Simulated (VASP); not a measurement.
# AlGa3Sb4 (Amm2) in VASP: single point with PBEsol

Aim: the single point of AlGa3Sb4 with PBEsol.

All numbers are computed with VASP 6.6.1; they aren't measurements. Logs are shortened: lines on timing, memory, paths and dates and some standing lists are left out, and cuts for length are marked.

### Step 1. The cell of the first run

The structure is orthorhombic, space group Amm2 (No. 38). Conventional cell: a = 4.330 Å, b = 8.662 Å, c = 12.249 Å, α = 90.00°, β = 90.00°, γ = 90.00°. Within 3.5 Å of Al (site symmetry mm2) lie 4 Sb at 2.66 Å. Within 3.5 Å of Ga (site symmetry m) lie 4 Sb at 2.65 Å. Within 3.5 Å of Ga (site symmetry mm2) lie 4 Sb at 2.65 Å. Sb (site symmetry m) has 3 Ga at 2.65 Å and 1 Al at 2.66 Å within 3.5 Å. Sb (site symmetry mm2) has 4 Ga at 2.65 Å within 3.5 Å. Within 3.5 Å of Sb (site symmetry mm2) lie 2 Ga at 2.65 Å and 2 Al at 2.66 Å.

### Step 2. Single point, PBEsol

Contents of INCAR:

```
SYSTEM = AlGa3Sb4
PREC = Accurate
ENCUT = 500
EDIFF = 1E-6
ISMEAR = 0
SIGMA = 0.01
LREAL = .False.
LASPH = .True.
NELM = 120
ALGO = Normal
ISIF = 2
LWAVE = .False.
LCHARG = .True.
GGA = PS
LVHAR = .True.
NBANDS = 76
GGA_COMPAT = .False.
KPAR = 4
```

Contents of KPOINTS:

```
regular mesh
0
Gamma
  6 6 6
  0 0 0
```

Contents of POSCAR:

```
AlGa3Sb4
1.0
   -6.1241244055      6.1241244055      0.0000000000
   -6.1244764839     -0.0003520784      6.1242544935
    0.0003520784      6.1244764839      6.1242544935
Al Ga Sb
2 6 8
Direct
    0.0002134400     -0.0002134400     -0.0002134400
    0.5002134400     -0.0002134400     -0.0002134400
    0.0000051575      0.5001477493     -0.0001580643
    0.0000051575     -0.0001580643      0.5001477493
    0.5000051575      0.5001477493     -0.0001580643
    0.5000051575     -0.0001580643      0.5001477493
   -0.0001757879      0.5001757879      0.5001757879
    0.4998242121      0.5001757879      0.5001757879
    0.8746288809      0.8746842447      0.3760579935
    0.3746288809      0.8746842447      0.3760579935
    0.8749521358      0.3750478642      0.3750478642
    0.8757421352      0.8742578648      0.8742578648
    0.3749521358      0.3750478642      0.3750478642
    0.3757421352      0.8742578648      0.8742578648
    0.8746288809      0.3760579935      0.8746842447
    0.3746288809      0.3760579935      0.8746842447
```

Potentials or basis: VASP PAW PBE potentials, release 64 (Al, Ga_d, Sb).

Started as:

```bash
> cat potpaw_PBE.64/Al/POTCAR potpaw_PBE.64/Ga_d/POTCAR potpaw_PBE.64/Sb/POTCAR > POTCAR
> mpirun -np 4 vasp_std > vasp.out
```

OUTCAR:

```text
SYSTEM = AlGa3Sb4
   PREC = Accurate
   ENCUT = 500
   EDIFF = 1E-6
   ISMEAR = 0
   LREAL = .False.
   LASPH = .True.
   NELM = 120
   ISIF = 2
   GGA = PS

 ion  position               nearest neighbor table
   1  0.000  1.000  1.000-  12 2.66  14 2.66   9 2.66  15 2.66
   2  0.500  1.000  1.000-  12 2.66  14 2.66  10 2.66  16 2.66
   3  0.000  0.500  1.000-  12 2.65  15 2.65  16 2.65  11 2.65
   4  0.000  1.000  0.500-  12 2.65   9 2.65  10 2.65  11 2.65
   5  0.500  0.500  1.000-  14 2.65  16 2.65  15 2.65  13 2.65
   6  0.500  1.000  0.500-  14 2.65  10 2.65   9 2.65  13 2.65
[... 8 lines left out ...]
  15  0.875  0.376  0.875-   7 2.65   3 2.65   5 2.65   1 2.66
  16  0.375  0.376  0.875-   8 2.65   5 2.65   3 2.65   2 2.66

  LATTYP: Found a body centered orthorhombic cell.
 ALAT       =     8.6608197919
 B/A-ratio  =     1.0001149808
 C/A-ratio  =     1.4142436029

  Lattice vectors:

 A1 = (   6.1244764839,   0.0003520784,  -6.1242544935)
 A2 = (  -6.1244764839,  -0.0003520784,  -6.1242544935)
 A3 = (   0.0003520784,   6.1244764839,   6.1242544935)

Analysis of symmetry for initial positions (statically):
=====================================================================
 Subroutine PRICEL returns following result:

  LATTYP: Found a base centered orthorhombic cell.
 ALAT       =     8.6618156200
 B/A-ratio  =     1.4140810108
 C/A-ratio  =     0.4999425162

  Lattice vectors:

 A1 = (  -3.0624142811,  -3.0624142811,  -6.1242544935)
 A2 = (  -3.0624142811,  -3.0624142811,   6.1242544935)
 A3 = (  -3.0620622027,   3.0620622027,   0.0000000000)

   2 primitive cells build up your supercell.

 Routine SETGRP: Setting up the symmetry group for a
 body centered orthorhombic supercell.

 Subroutine GETGRP returns: Found  4 space group operations
 (whereof  4 operations were pure point group operations)
 out of a pool of  8 trial point group operations.

The static configuration has the point symmetry C_2v.

Analysis of symmetry for dynamics (positions and initial velocities):
=====================================================================
 Subroutine PRICEL returns following result:

  LATTYP: Found a base centered orthorhombic cell.
 ALAT       =     8.6618156200
 B/A-ratio  =     1.4140810108
 C/A-ratio  =     0.4999425162

  Lattice vectors:

 A1 = (  -3.0624142811,  -3.0624142811,  -6.1242544935)
 A2 = (  -3.0624142811,  -3.0624142811,   6.1242544935)
 A3 = (  -3.0620622027,   3.0620622027,   0.0000000000)

   2 primitive cells build up your supercell.

 Routine SETGRP: Setting up the symmetry group for a
 body centered orthorhombic supercell.

 Subroutine GETGRP returns: Found  4 space group operations
 (whereof  4 operations were pure point group operations)
 out of a pool of  8 trial point group operations.

The dynamic configuration has the point symmetry C_2v.

 Subroutine INISYM returns: Found  4 space group operations
 (whereof  4 operations are pure point group operations),
 and found     2 'primitive' translations

----------------------------------------------------------------------------------------

                                     Primitive cell

  volume of cell :     229.7160

  direct lattice vectors                    reciprocal lattice vectors
    -3.062414281 -3.062414281 -6.124254493    -0.081634938 -0.081634938 -0.081642590
    -3.062414281 -3.062414281  6.124254493    -0.081634938 -0.081634938  0.081642590
    -3.062062203  3.062062203  0.000000000    -0.163288649  0.163288649  0.000000000

  length of vectors
     7.500883652  7.500883652  4.330409896     0.141400278  0.141400278  0.230925022

  position of ions in fractional coordinates (direct lattice)
     0.000213440  0.999786560  1.000000000
     0.000158064  0.500147749  0.500000000
     0.499852251  0.999841936  0.500000000
     0.499824212  0.500175788  1.000000000
     0.623942007  0.874684245  1.000000000
     0.624952136  0.375047864  0.500000000
     0.125742135  0.874257865  0.500000000
     0.125315755  0.376057993  1.000000000

  ion indices of the primitive-cell ions
   primitive index   ion index
                 1           1
                 2           3
                 3           4
                 4           7
                 5           9
                 6          11
                 7          12
                 8          15

----------------------------------------------------------------------------------------

 KPOINTS: regular mesh

Automatic generation of k-mesh.
 Grid dimensions read from file:
 generate k-points for:    6    6    6

 Generating k-lattice:

  Cartesian coordinates                     Fractional coordinates (reciprocal lattice)
    -0.013607387  0.013607387 -0.013607098     0.166666667 -0.000000000 -0.000000000
    -0.013605823 -0.013605823  0.013607098     0.000000000  0.166666667  0.000000000
     0.013605823  0.013605823  0.013607098     0.000000000  0.000000000  0.166666667

  Length of vectors
     0.023568519  0.023566713  0.023566713

  Shift w.r.t. Gamma in fractional coordinates (k-lattice)
     0.000000000  0.000000000  0.000000000

 Subroutine IBZKPT returns following result:
 ===========================================

 Found     46 irreducible k-points:

 Following reciprocal coordinates:
            Coordinates               Weight
  0.000000  0.000000  0.000000      1.000000
  0.166667  0.000000  0.000000      4.000000
  0.333333  0.000000  0.000000      4.000000
  0.500000  0.000000  0.000000      2.000000
  0.000000  0.166667 -0.000000      4.000000
  0.166667  0.166667 -0.000000      4.000000
[... 16 lines left out ...]
  0.500000  0.166667  0.166667      4.000000
 -0.333333  0.166667  0.166667      4.000000
 [... further k-points ...]
   k-points           NKPTS =     46   k-points in BZ     NKDIM =     46   number of bands    NBANDS=     76
   number of dos      NEDOS =    301   number of ions     NIONS =     16
   total plane-waves  NPLWV = 262144
   dimension x,y,z NGX =    64 NGY =   64 NGZ =   64
   dimension x,y,z NGXF=   128 NGYF=  128 NGZF=  128
   ions per type =               2   6   8
   NGX,Y,Z   is equivalent  to a cutoff of  12.28, 12.28, 12.28 a.u.
   NGXF,Y,Z  is equivalent  to a cutoff of  24.57, 24.57, 24.57 a.u.
 SYSTEM =  AlGa3Sb4
   PREC   = accura    normal or accurate (medium, high low for compatibility)
   ISTART =      0    job   : 0-new  1-cont  2-samecut
   ICHARG =      2    charge: 1-file 2-atom 10-const
   ISPIN  =      1    spin polarized calculation?
   LNONCOLLINEAR =      F non collinear calculations
   LSORBIT =      F    spin-orbit coupling
   LASPH  =      T    aspherical Exc in radial PAW
   ENCUT  =  500.0 eV  36.75 Ry    6.06 a.u.  15.79 15.79 15.79*2*pi/ulx,y,z
   NELM   =    120;   NELMIN=  2; NELMDL= -5     # of ELM steps
   EDIFF  = 0.1E-05   stopping-criterion for ELM
   LREAL  =      F    real-space projection
   EDIFFG = 0.1E-04   stopping-criterion for IOM
   NSW    =      0    number of steps for IOM
   IBRION =     -1    ionic relax: 0-MD 1-quasi-New 2-CG
   NFREE  =      0    steps in history (QN), initial steepest desc. (CG)
   ISIF   =      2    stress and relaxation
   ISYM   =      2    0-nonsym 1-usesym 2-fastsym
   POTIM  = 0.5000    time-step for ionic-motion
   TEBEG  =    0.0;   TEEND  =   0.0 temperature during run
   PSTRESS=    0.0 pullay stress
   NELECT =     124.0000    total number of electrons
   NUPDOWN=      -1.0000    fix difference up-down
   EMIN   =  10.00;   EMAX   =-10.00  energy-range for DOS
   EFERMI =   0.00;   METHOD = LEGACY
   ISMEAR =     0;   SIGMA  =   0.01  broadening in eV -4-tet -1-fermi 0-gaus
   EFERMI_NEDOS =   21; number of points for ismear=-14 and -15
   IALGO  =     38    algorithm
   IMIX   =      4    mixing-type and parameters
     AMIX     =   0.40;   BMIX     =  1.00
     AMIX_MAG =   1.60;   BMIX_MAG =  1.00
  volume/ion in A,a.u.               =      28.71       193.77
  Fermi-wavevector in a.u.,A,eV,Ry     =   1.057974  1.999281 15.229124  1.119309
  Thomas-Fermi vector in A             =   2.193266
   LORBIT       =      0    0 simple, 1 ext, 2 COOP (PROOUT), +10 PAW based schemes
   GGA     = PS    functional components
   LHFCALC =     F    Hartree Fock is set to
   AEXX    =    0.0000 exact exchange contribution
   IVDW    =     0    specifies the selected vdW correction
   LEPSILON=     F    determine dielectric tensor
   LRPA    =     F    only Hartree local field effects (RPA)
 non-spin polarized calculation
 Gauss-broadening in eV      SIGMA  =   0.01
  energy-cutoff  :      500.00
  volume of cell :      459.43
 maximum number of plane-waves:     11702
   NGX = 31   NGY = 31   NGZ = 31

 number of electron     123.9999922 magnetization

 Free energy of the ion-electron system (eV)
  ---------------------------------------------------
  ext. energy  EPLUGINS =         0.00000000
  ---------------------------------------------------
  free energy    TOTEN  =       -66.62301001 eV

  energy without entropy =      -66.62301001  energy(sigma->0) =      -66.62301001

 E-fermi :   4.7832     XC(G=0):  -9.1463

 val. band max:        4.7163817486   @ k =   0.0000   0.0000   0.0000
 cond. band min:       4.8896057511   @ k =   0.0000   0.0000   0.0000
 fundamental gap:      0.1732240025
 Fermi energy:         4.7832440988

 k-point     1 :       0.0000    0.0000    0.0000
  band No.  band energies     occupation
      1     -10.2440      2.00000
      2     -10.2437      2.00000
      3     -10.2373      2.00000
      4     -10.2286      2.00000
      5     -10.2274      2.00000
      6     -10.2224      2.00000
[... 66 lines left out ...]
     73       6.0527      0.00000
     74       7.5529      0.00000

 k-point     2 :       0.1667    0.0000    0.0000
  band No.  band energies     occupation
      1     -10.2429      2.00000
      2     -10.2428      2.00000
      3     -10.2360      2.00000
      4     -10.2284      2.00000
      5     -10.2274      2.00000
      6     -10.2228      2.00000
[... 1686 lines left out ...]
 k-point    24 :      -0.3333    0.1667    0.1667
  band No.  band energies     occupation
      1     -10.2401      2.00000
      2     -10.2379      2.00000
      3     -10.2308      2.00000
      4     -10.2293      2.00000
      5     -10.2275      2.00000
      6     -10.2252      2.00000
[... 66 lines left out ...]
     73       8.3251      0.00000
     74       8.3706      0.00000

 [... further k-points ...]

 [bands above 74 left out]

------------------------ aborting loop because EDIFF is reached ----------------------------------------

  FORCE on cell =-STRESS in cart. coord.  units (eV):
  Direction    XX          YY          ZZ          XY          YZ          ZX
  --------------------------------------------------------------------------------------
  -------------------------------------------------------------------------------------
  Total        0.3581212      0.3581212      0.3588005     -0.0109535      0.0000000      0.0000000
  in kB        1.2488765      1.2488765      1.2512453     -0.0381980      0.0000000      0.0000000
  external PRESSURE =       1.2496661 kB  Pullay stress =       0.0000000 kB

 VOLUME and BASIS-vectors are now :
 -----------------------------------------------------------------------------
  energy-cutoff  :      500.00
  volume of cell :      459.43
      direct lattice vectors                 reciprocal lattice vectors
    -6.124124405  6.124124405  0.000000000    -0.081644324  0.081644324 -0.081642590
    -6.124476484 -0.000352078  6.124254493    -0.081634938 -0.081634938  0.081642590
     0.000352078  6.124476484  6.124254493     0.081634938  0.081634938  0.081642590

 POSITION                                       TOTAL-FORCE (eV/Angst)
 -----------------------------------------------------------------------------------
     -6.12412      6.12412     12.24589        -0.000000      0.000000      0.004147
     -9.18619      9.18619     12.24589         0.000000      0.000000      0.004147
     -3.06282      6.12336      9.18632         0.004389      0.004389      0.000521
     -6.12336      3.06282      9.18632        -0.004389     -0.004389      0.000521
     -6.12488      9.18543      9.18632         0.004389      0.004389      0.000521
     -9.18543      6.12488      9.18632        -0.004389     -0.004389      0.000521
[... 8 lines left out ...]
     -7.65919     10.71319      7.65986        -0.012166     -0.012166      0.012473
     -4.59712      7.65112      7.65986        -0.012166     -0.012166      0.012473
 -----------------------------------------------------------------------------------
    total drift:                                0.000000      0.000000      0.000332

  FREE ENERGIE OF THE ION-ELECTRON SYSTEM (eV)
  ---------------------------------------------------
  free  energy   TOTEN  =       -66.6230100083 eV

  energy  without entropy=      -66.6230100083  energy(sigma->0) =      -66.62301001
```

Run time: 14 min. Hardware: 4 MPI ranks of Intel Xeon Platinum 8259CL at 2.50GHz (Skylake/Cascade Lake), shared host; peak memory 1.3 GiB.

Results:

| Quantity | Value |
| --- | --- |
| Free energy | -66.6230 eV |
| Pressure | 0.1 GPa |
| Largest force | 0.025 eV/Å |
| Band gap on the k mesh | 0.17 eV |

Forces on the atoms (eV/Å):
```
Al   0.000  0.000  0.004
Al   0.000  0.000  0.004
Ga   0.004  0.004  0.001
Ga  -0.004 -0.004  0.001
Ga   0.004  0.004  0.001
Ga  -0.004 -0.004  0.001
Ga   0.000  0.000 -0.005
Ga   0.000  0.000 -0.005
Sb   0.012  0.012  0.012
Sb   0.012  0.012  0.012
Sb   0.000  0.000  0.000
Sb   0.000  0.000 -0.025
Sb   0.000  0.000  0.000
Sb   0.000  0.000 -0.025
Sb  -0.012 -0.012  0.012
Sb  -0.012 -0.012  0.012
```

Caveat: the PAW data sets were made with another functional, which shifts forces and pressure a little; spin-orbit coupling is left out, which moves the levels of the heavy elements. A k mesh can miss the band edges.
